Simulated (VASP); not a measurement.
# CdF2 (Cc) in VASP: single point with PBE+D3(BJ)

Aim: the single point of CdF2 with PBE+D3(BJ).

Program: VASP 6.6.1. These are calculated values, not measurements. Logs are shortened: lines on timing, memory, paths and dates and some standing lists are left out, and cuts for length are marked.

## 1. The cell of the first run

It takes space group Cc (No. 9, monoclinic). The conventional cell has a = 3.034 Å, b = 5.252 Å, c = 13.321 Å, α = 90.00°, β = 90.00°, γ = 90.00°. Cd (site symmetry 1) has 2 F at 2.07 Å within 2.7 Å. F (site symmetry 1) has 1 Cd at 2.07 Å within 2.7 Å. Within 2.7 Å of F (site symmetry 1) lie 1 Cd at 2.07 Å.

## 2. Single point, PBE+D3(BJ)

The input, INCAR:

```
ALGO = Normal
EDIFF = 1E-6
ENCUT = 520
GGA = PE
ISIF = 2
ISMEAR = 0
IVDW = 12
LASPH = True
LCHARG = False
LREAL = False
LWAVE = False
NBANDS = 35
NELM = 100
PREC = Accurate
SIGMA = 0.1
```

The input, KPOINTS:

```
k-points
0
Gamma
  6 6 2
```

The input, POSCAR:

```
CdF2
1.0
    1.5168922600     -2.6261685800      0.0000000000
    1.5168922600      2.6261685800      0.0000000000
    0.0000000000      0.0000000000     13.3205991000
Cd F
2 4
Direct
    0.6622926700      0.9956260000      0.1554096600
    0.9956260000      0.6622926700      0.6554096600
    0.6638381600      0.0192955000      0.3108193200
    0.6859621700      0.9971715000      0.0000000000
    0.9971715000      0.6859621700      0.5000000000
    0.0192955000      0.6638381600      0.8108193200
```

Potentials or basis: VASP PAW PBE potentials, release 64 (Cd, F).

The run is started by

```sh
$ cat potpaw_PBE.64/Cd/POTCAR potpaw_PBE.64/F/POTCAR > POTCAR
$ mpirun -np 1 vasp_std > vasp.out
```

OUTCAR:

```text
EDIFF = 1E-6
   ENCUT = 520
   GGA = PE
   ISIF = 2
   ISMEAR = 0
   IVDW = 12
   LASPH = True
   LREAL = False
   NELM = 100
   PREC = Accurate
 IVDW          = 12

 ion  position               nearest neighbor table
   1  0.662  0.996  0.155-   4 2.07   3 2.07
   2  0.996  0.662  0.655-   5 2.07   6 2.07
   3  0.664  0.019  0.311-   1 2.07
   4  0.686  0.997  0.000-   1 2.07
   5  0.997  0.686  0.500-   2 2.07
   6  0.019  0.664  0.811-   2 2.07

  LATTYP: Found a base centered orthorhombic cell.
 ALAT       =     3.0337845200
 B/A-ratio  =     1.7312822072
 C/A-ratio  =     4.3907532035

  Lattice vectors:

 A1 = (   1.5168922600,  -2.6261685800,   0.0000000000)
 A2 = (   1.5168922600,   2.6261685800,   0.0000000000)
 A3 = (   0.0000000000,   0.0000000000,  13.3205991000)

Analysis of symmetry for initial positions (statically):
=====================================================================
 Subroutine PRICEL returns:
 Original cell was already a primitive cell.

 Routine SETGRP: Setting up the symmetry group for a
 base centered orthorhombic supercell.

 Subroutine GETGRP returns: Found  2 space group operations
 (whereof  1 operations were pure point group operations)
 out of a pool of  8 trial point group operations.

The static configuration has the point symmetry C_1 .
 The point group associated with its full space group is C_1h.

Analysis of symmetry for dynamics (positions and initial velocities):
=====================================================================
 Subroutine PRICEL returns:
 Original cell was already a primitive cell.

 Routine SETGRP: Setting up the symmetry group for a
 base centered orthorhombic supercell.

 Subroutine GETGRP returns: Found  2 space group operations
 (whereof  1 operations were pure point group operations)
 out of a pool of  8 trial point group operations.

The dynamic configuration has the point symmetry C_1 .
 The point group associated with its full space group is C_1h.

 Subroutine INISYM returns: Found  2 space group operations
 (whereof  1 operations are pure point group operations),
 and found     1 'primitive' translations

----------------------------------------------------------------------------------------

                                     Primitive cell

  volume of cell :     106.1283

  direct lattice vectors                    reciprocal lattice vectors
     1.516892260 -2.626168580  0.000000000     0.329621301 -0.190391433  0.000000000
     1.516892260  2.626168580  0.000000000     0.329621301  0.190391433  0.000000000
     0.000000000  0.000000000 13.320599100     0.000000000  0.000000000  0.075071699

  length of vectors
     3.032774891  3.032774891 13.320599100     0.380656144  0.380656144  0.075071699

  position of ions in fractional coordinates (direct lattice)
     0.662292670  0.995626000  0.155409660
     0.995626000  0.662292670  0.655409660
     0.663838160  0.019295500  0.310819320
     0.685962170  0.997171500  0.000000000
     0.997171500  0.685962170  0.500000000
     0.019295500  0.663838160  0.810819320

  ion indices of the primitive-cell ions
   primitive index   ion index
                 1           1
                 2           2
                 3           3
                 4           4
                 5           5
                 6           6

----------------------------------------------------------------------------------------

 KPOINTS: k-points

Automatic generation of k-mesh.
 Grid dimensions read from file:
 generate k-points for:    6    6    2

 Generating k-lattice:

  Cartesian coordinates                     Fractional coordinates (reciprocal lattice)
     0.054936883 -0.031731906  0.000000000     0.166666667  0.000000000  0.000000000
     0.054936883  0.031731906  0.000000000     0.000000000  0.166666667  0.000000000
     0.000000000  0.000000000  0.037535849     0.000000000  0.000000000  0.500000000

  Length of vectors
     0.063442691  0.063442691  0.037535849

  Shift w.r.t. Gamma in fractional coordinates (k-lattice)
     0.000000000  0.000000000  0.000000000

 Subroutine IBZKPT returns following result:
 ===========================================

 Found     26 irreducible k-points:

 Following reciprocal coordinates:
            Coordinates               Weight
  0.000000  0.000000  0.000000      1.000000
  0.166667  0.000000  0.000000      4.000000
  0.333333  0.000000  0.000000      4.000000
  0.500000  0.000000  0.000000      2.000000
  0.166667  0.166667  0.000000      2.000000
  0.333333  0.166667  0.000000      4.000000
[... 16 lines left out ...]
  0.333333  0.333333  0.500000      2.000000
  0.500000  0.333333  0.500000      4.000000
 [... further k-points ...]
   k-points           NKPTS =     26   k-points in BZ     NKDIM =     26   number of bands    NBANDS=     35
   number of dos      NEDOS =    301   number of ions     NIONS =      6
   total plane-waves  NPLWV =  57600
   dimension x,y,z NGX =    24 NGY =   24 NGZ =  100
   dimension x,y,z NGXF=    48 NGYF=   48 NGZF=  200
   ions per type =               2   4
   NGX,Y,Z   is equivalent  to a cutoff of  13.16, 13.16, 12.48 a.u.
   NGXF,Y,Z  is equivalent  to a cutoff of  26.31, 26.31, 24.96 a.u.
 SYSTEM =  unknown system
   PREC   = accura    normal or accurate (medium, high low for compatibility)
   ISTART =      0    job   : 0-new  1-cont  2-samecut
   ICHARG =      2    charge: 1-file 2-atom 10-const
   ISPIN  =      1    spin polarized calculation?
   LNONCOLLINEAR =      F non collinear calculations
   LSORBIT =      F    spin-orbit coupling
   LASPH  =      T    aspherical Exc in radial PAW
   ENCUT  =  520.0 eV  38.22 Ry    6.18 a.u.   5.64  5.64 24.77*2*pi/ulx,y,z
   NELM   =    100;   NELMIN=  2; NELMDL= -5     # of ELM steps
   EDIFF  = 0.1E-05   stopping-criterion for ELM
   LREAL  =      F    real-space projection
   EDIFFG = 0.1E-04   stopping-criterion for IOM
   NSW    =      0    number of steps for IOM
   IBRION =     -1    ionic relax: 0-MD 1-quasi-New 2-CG
   NFREE  =      0    steps in history (QN), initial steepest desc. (CG)
   ISIF   =      2    stress and relaxation
   ISYM   =      2    0-nonsym 1-usesym 2-fastsym
   POTIM  = 0.5000    time-step for ionic-motion
   TEBEG  =    0.0;   TEEND  =   0.0 temperature during run
   PSTRESS=    0.0 pullay stress
   NELECT =      52.0000    total number of electrons
   NUPDOWN=      -1.0000    fix difference up-down
   EMIN   =  10.00;   EMAX   =-10.00  energy-range for DOS
   EFERMI =   0.00;   METHOD = LEGACY
   ISMEAR =     0;   SIGMA  =   0.10  broadening in eV -4-tet -1-fermi 0-gaus
   EFERMI_NEDOS =   21; number of points for ismear=-14 and -15
   IALGO  =     38    algorithm
   IMIX   =      4    mixing-type and parameters
     AMIX     =   0.40;   BMIX     =  1.00
     AMIX_MAG =   1.60;   BMIX_MAG =  1.00
  volume/ion in A,a.u.               =      17.69       119.36
  Fermi-wavevector in a.u.,A,eV,Ry     =   1.290622  2.438921 22.663279  1.665704
  Thomas-Fermi vector in A             =   2.422442
   LORBIT       =      0    0 simple, 1 ext, 2 COOP (PROOUT), +10 PAW based schemes
   GGA     = PE    functional components
   LHFCALC =     F    Hartree Fock is set to
   AEXX    =    0.0000 exact exchange contribution
   IVDW    =    12    specifies the selected vdW correction
   LEPSILON=     F    determine dielectric tensor
   LRPA    =     F    only Hartree local field effects (RPA)
 non-spin polarized calculation
 Gauss-broadening in eV      SIGMA  =   0.10
  energy-cutoff  :      520.00
  volume of cell :      106.13
 maximum number of plane-waves:      2894
 NGX is ok and might be reduce to    24
   NGX = 11   NGY = 11   NGZ = 49

 number of electron      52.0000003 magnetization

 Free energy of the ion-electron system (eV)
  ---------------------------------------------------
  ext. energy  EPLUGINS =         0.00000000
  ---------------------------------------------------
  free energy    TOTEN  =       -14.09983207 eV

  energy without entropy =      -14.09983206  energy(sigma->0) =      -14.09983207

 E-fermi :  -2.5608     XC(G=0):  -8.9756

 val. band max:       -2.9502983884   @ k =   0.0000   0.0000   0.0000
 cond. band min:      -2.1839761812   @ k =   0.0000   0.0000   0.0000
 fundamental gap:      0.7663222073
 Fermi energy:        -2.5607662266

 k-point     1 :       0.0000    0.0000    0.0000
  band No.  band energies     occupation
      1     -23.0542      2.00000
      2     -22.9573      2.00000
      3     -22.9164      2.00000
      4     -22.8145      2.00000
      5     -11.4471      2.00000
      6     -11.4282      2.00000
[... 27 lines left out ...]
     34      13.9165      0.00000
     35      14.0873      0.00000

 k-point     2 :       0.1667    0.0000    0.0000
  band No.  band energies     occupation
      1     -22.9956      2.00000
      2     -22.9098      2.00000
      3     -22.8585      2.00000
      4     -22.7686      2.00000
      5     -11.3524      2.00000
      6     -11.3450      2.00000
[... 27 lines left out ...]
     34      10.6128      0.00000
     35      11.3949      0.00000

 k-point     3 :       0.3333    0.0000    0.0000
  band No.  band energies     occupation
      1     -22.8729      2.00000
      2     -22.8171      2.00000
      3     -22.7366      2.00000
      4     -22.6786      2.00000
      5     -11.5839      2.00000
      6     -11.5827      2.00000
[... 27 lines left out ...]
     34      10.0870      0.00000
     35      10.8514      0.00000
[... 723 lines left out ...]
 k-point    23 :       0.3333    0.3333    0.5000
  band No.  band energies     occupation
      1     -22.7632      2.00000
      2     -22.7632      2.00000
      3     -22.6268      2.00000
      4     -22.6268      2.00000
      5     -10.9509      2.00000
      6     -10.9509      2.00000
[... 27 lines left out ...]
     34      10.6939      0.00000
     35      10.7094      0.00000

 k-point    24 :       0.5000    0.3333    0.5000
  band No.  band energies     occupation
      1     -22.7922      2.00000
      2     -22.7922      2.00000
      3     -22.6517      2.00000
      4     -22.6517      2.00000
      5     -11.4324      2.00000
      6     -11.4324      2.00000
[... 27 lines left out ...]
     34       8.2632      0.00000
     35      11.2514      0.00000

 [... further k-points ...]

------------------------ aborting loop because EDIFF is reached ----------------------------------------

 Edisp (eV)   -0.71995

 E8    (eV) :    -0.2692

  FORCE on cell =-STRESS in cart. coord.  units (eV):
  Direction    XX          YY          ZZ          XY          YZ          ZX
  --------------------------------------------------------------------------------------
  -------------------------------------------------------------------------------------
  Total       5.02630     5.03710   -17.10752     0.00000     0.00000    -0.00017
  in kB      75.88012    76.04322  -258.26553     0.00000     0.00000    -0.00255
  external pressure =      -35.45 kB  Pullay stress =        0.00 kB

 VOLUME and BASIS-vectors are now :
 -----------------------------------------------------------------------------
  energy-cutoff  :      520.00
  volume of cell :      106.13
      direct lattice vectors                 reciprocal lattice vectors
     1.516892260 -2.626168580  0.000000000     0.329621301 -0.190391433  0.000000000
     1.516892260  2.626168580  0.000000000     0.329621301  0.190391433  0.000000000
     0.000000000  0.000000000 13.320599100     0.000000000  0.000000000  0.075071699

 POSITION                                       TOTAL-FORCE (eV/Angst)
 -----------------------------------------------------------------------------------
      2.51488      0.87539      2.07015         0.036272      0.000006     -0.000466
      2.51488     -0.87539      8.73045         0.036272     -0.000006     -0.000466
      1.03624     -1.69268      4.14030        -0.018152     -0.001918     -2.011887
      2.55313      0.81729      0.00000        -0.018120      0.001962      2.012353
      2.55313     -0.81729      6.66030        -0.018120     -0.001962      2.012353
      1.03624      1.69268     10.80060        -0.018152      0.001918     -2.011887
 -----------------------------------------------------------------------------------
    total drift:                                0.000924     -0.000000      0.001146

  FREE ENERGIE OF THE ION-ELECTRON SYSTEM (eV)
  ---------------------------------------------------
  free  energy   TOTEN  =       -14.8197858151 eV

  energy  without entropy=      -14.8197858141  energy(sigma->0) =      -14.81978581
```

Wall time 72 s (1 thread of Intel Xeon Platinum 8375C at 2.90GHz (Ice Lake), shared host); peak memory 0.27 GiB.

Results:

```
Free energy                : -14.8198 eV
Pressure                   : -3.5 GPa
Largest force              : 2.012 eV/Å
Band gap on the k mesh     : 0.77 eV, direct
Dispersion energy per atom : -0.120 eV
```

Forces in eV/Å, atoms in the order of the input:
```
Cd   0.036  0.000  0.000
Cd   0.036  0.000  0.000
F   -0.018 -0.002 -2.012
F   -0.018  0.002  2.012
F   -0.018 -0.002  2.012
F   -0.018  0.002 -2.012
```

Stress tensor (GPa, compression positive):
```
  7.59   0.00   0.00
  0.00   7.60   0.00
  0.00   0.00 -25.83
```

Levels at points of the mesh, in eV from the valence-band top:
| k point | band 23 | band 24 | band 25 | band 26 | band 27 | band 28 | band 29 | band 30 |
| --- | --- | --- | --- | --- | --- | --- | --- | --- |
| (0.00, 0.00, 0.00) | -0.06 | -0.06 | 0.00 | 0.00 | 0.77 | 1.37 | 6.13 | 6.64 |
| (0.50, 0.00, 0.00) | -0.51 | -0.39 | -0.33 | -0.20 | 1.89 | 1.93 | 4.59 | 4.68 |
| (0.50, 0.50, 0.00) | -0.51 | -0.39 | -0.33 | -0.20 | 1.89 | 1.93 | 4.59 | 4.68 |
| (0.00, 0.00, 0.50) | -0.02 | -0.02 | -0.02 | -0.02 | 1.08 | 1.08 | 6.38 | 6.38 |
| (0.50, 0.00, 0.50) | -0.47 | -0.47 | -0.25 | -0.25 | 1.91 | 1.91 | 4.63 | 4.63 |
| (0.50, 0.50, 0.50) | -0.47 | -0.47 | -0.25 | -0.25 | 1.91 | 1.91 | 4.64 | 4.64 |

Caveat: forces of over 1 eV/Å act on the atoms, so gaps and moduli don't describe the material at rest. A k mesh can miss the band edges.
